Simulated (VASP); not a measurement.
A run of VASP 6.6.1 is set up as follows.

The input INCAR:

```
PREC = Accurate
ENCUT = 520
EDIFF = 1E-6
ISMEAR = -1
SIGMA = 0.01
LREAL = Auto
LASPH = T
NELM = 120
ALGO = Normal
ISIF = 2
LWAVE = F
LCHARG = T
GGA = PE
LELF = T
LVHAR = T
NELECT = 658.0
NBANDS = 372
GGA_COMPAT = F
```

Contents of KPOINTS:

```
regular mesh
0
Gamma
  1 1 1
```

Contents of POSCAR:

```
Zn36CuO36
1.0
    9.8397449803      0.0000000000      0.0000000000
   -4.9198724902      8.5214691197      0.0000000000
    0.0000000000      0.0000000000     10.5880969600
Zn O Cu
36 36 1
Direct
    0.2122710162      0.1043300870      0.2476655058
    0.1109715000      0.2240290730     -0.0017441297
    0.2184075849      0.1112935464      0.7542547303
    0.1123632395      0.2241936277      0.4986510480
    0.2200272463      0.4447332559      0.2485362343
    0.1124138336      0.5578667815     -0.0019184976
    0.2200734311      0.4452445644      0.7452703583
    0.1123314900      0.5576916381      0.4959796274
    0.2218469670      0.7767487725      0.2477268724
    0.1130886367      0.8906403090     -0.0028639299
    0.2231849494      0.7793923072      0.7479434834
    0.1134345386      0.8905140728      0.4996411160
    0.5590149736      0.1043547475      0.2476855453
    0.4475922248      0.2282640847     -0.0055186711
    0.5598675949      0.1112973202      0.7542526946
    0.4348732323      0.2027690541      0.5205795719
    0.5150262019      0.3633685220      0.3039907209
    0.4392381143      0.5607968464     -0.0181168679
    0.5578487344      0.4486884809      0.7466004735
    0.4426725040      0.5618161161      0.5037583565
    0.5574447642      0.7903476099      0.2528632938
    0.4444989597      0.8906807014     -0.0028631575
    0.5589564252      0.7840893250      0.7459661119
    0.4440557426      0.8905181659      0.4996374746
    0.8913017756      0.1156692489      0.2482839803
    0.7800320031      0.2240286681     -0.0017319489
    0.8905297275      0.1140943687      0.7485615856
    0.7788195631      0.2241896138      0.4986459903
    0.8916363515      0.4447451705      0.2485482448
    0.7885683957      0.5607850698     -0.0180707904
    0.8921599746      0.4452361049      0.7452656881
    0.7861089893      0.5618002370      0.5037580754
    0.8998589573      0.7903409903      0.2529016738
    0.7793853751      0.8917780971     -0.0028226517
    0.8920863054      0.7840666151      0.7459559944
    0.7803924019      0.8938126675      0.4985505998
    0.2258034058      0.1144752271      0.4373054025
    0.1131882928      0.2246178267      0.1878225679
    0.2235170498      0.1141317920      0.9417384060
    0.1122068891      0.2233979360      0.6865994078
    0.2251664579      0.4466938882      0.4363847622
    0.1113530629      0.5557601839      0.1868376175
    0.2181461315      0.4436620776      0.9336715446
    0.1128586603      0.5587142516      0.6839652823
    0.2235131658      0.7800493844      0.4364220403
    0.1137502965      0.8892834058      0.1859917513
    0.2229815031      0.7789992390      0.9367001718
    0.1143465400      0.8927074119      0.6871681388
    0.5556420616      0.1144709176      0.4373093288
    0.4363279483      0.2057187333      0.1852858836
    0.5575733175      0.1141542949      0.9417359095
    0.4439715907      0.2209659817      0.7019250619
    0.5529668422      0.4389955907      0.4662679172
    0.4349580625      0.5722401166      0.1755442834
    0.5583741322      0.4497618264      0.9366449957
    0.4450955237      0.5595559577      0.6910481308
    0.5570634743      0.7808570941      0.4393185230
    0.4424899474      0.8893021385      0.1860005094
    0.5589110939      0.7848064221      0.9340431943
    0.4453368419      0.8927076254      0.6871632993
    0.8909799802      0.1149642445      0.4366244991
    0.7783670409      0.2246126600      0.1878316617
    0.8901917909      0.1134039979      0.9372793849
    0.7781613754      0.2233877010      0.6865967231
    0.8885044270      0.4466896204      0.4364020769
    0.8042246104      0.5722618125      0.1755621640
    0.8925042248      0.4436491442      0.9336680560
    0.7814443526      0.5595388382      0.6910440867
    0.8907545934      0.7808542505      0.4393486697
    0.7802086233      0.8934732572      0.1876055098
    0.8928346145      0.7847886915      0.9340302769
    0.7800417790      0.8931247909      0.6859514530
    0.6219668801      0.5770056332      0.1719517298
```

Potentials or basis: VASP PAW PBE potentials, release 64 (Zn, O, Cu).

Run with:

```console
$ cat potpaw_PBE.64/Zn/POTCAR potpaw_PBE.64/O/POTCAR potpaw_PBE.64/Cu/POTCAR > POTCAR
$ mpirun -np 1 vasp_gam > vasp.out
```

Predict the largest force.

0.100 eV/Å.

Forces on the atoms (eV/Å):
```
Zn  -0.004  0.006  0.009
Zn   0.000  0.004  0.000
Zn  -0.002 -0.001 -0.002
Zn   0.000  0.001 -0.001
Zn   0.011  0.008  0.000
Zn   0.001  0.002  0.003
Zn   0.001  0.002 -0.004
Zn   0.000 -0.001 -0.004
Zn   0.001 -0.004  0.001
Zn   0.003 -0.001  0.001
Zn   0.000 -0.002 -0.001
Zn   0.001  0.001 -0.002
Zn   0.003  0.007  0.008
Zn   0.001  0.001  0.005
Zn   0.002 -0.001 -0.003
Zn   0.001 -0.004 -0.017
Zn   0.001  0.051 -0.037
Zn   0.009 -0.006  0.002
Zn  -0.001  0.001 -0.004
Zn   0.001  0.001 -0.003
Zn   0.007 -0.004  0.005
Zn  -0.001 -0.002  0.001
Zn   0.000 -0.001 -0.007
Zn  -0.001  0.001 -0.002
Zn   0.000  0.002  0.001
Zn  -0.002  0.002  0.000
Zn   0.000  0.000  0.000
Zn  -0.002  0.001 -0.001
Zn  -0.010  0.007  0.000
Zn  -0.011 -0.006  0.000
Zn   0.000  0.002 -0.005
Zn  -0.004  0.000 -0.006
Zn  -0.008 -0.004  0.003
Zn  -0.003 -0.003  0.002
Zn   0.001 -0.001 -0.008
Zn  -0.002 -0.001 -0.004
O    0.001  0.007 -0.010
O    0.003 -0.004 -0.002
O   -0.001  0.000  0.006
O    0.002 -0.005  0.000
O   -0.002 -0.004  0.002
O    0.002  0.005 -0.007
O   -0.012 -0.012  0.000
O   -0.003  0.004  0.000
O    0.003  0.004 -0.005
O    0.013 -0.009 -0.013
O    0.003  0.000 -0.001
O    0.002 -0.004  0.002
O   -0.006  0.003 -0.009
O    0.002 -0.058 -0.081
O    0.003  0.002  0.010
O    0.002  0.006  0.031
O    0.000  0.037  0.093
O   -0.063 -0.019  0.013
O    0.003  0.014  0.020
O    0.003  0.003  0.012
O    0.004  0.003  0.002
O   -0.017 -0.010 -0.013
O    0.007  0.011  0.007
O   -0.002  0.003  0.001
O   -0.002 -0.001 -0.003
O   -0.002  0.001 -0.002
O   -0.002 -0.001  0.002
O   -0.005 -0.001 -0.001
O   -0.002 -0.003  0.000
O    0.065 -0.021  0.015
O    0.009 -0.014  0.000
O    0.001  0.002  0.013
O   -0.006 -0.002  0.000
O    0.004 -0.017  0.001
O   -0.006  0.005  0.007
O    0.002 -0.001  0.001
Cu   0.003  0.019 -0.019
```

Caveat: the k points lie up to 0.74 Å⁻¹ apart; the cell carries a net charge on a neutralising background, which shifts energy and pressure.

The PBE single point behind this (73 atoms in its input) needed 33 min (wall time) on one MPI rank of Intel Xeon 8259CL. The host was shared with other jobs.
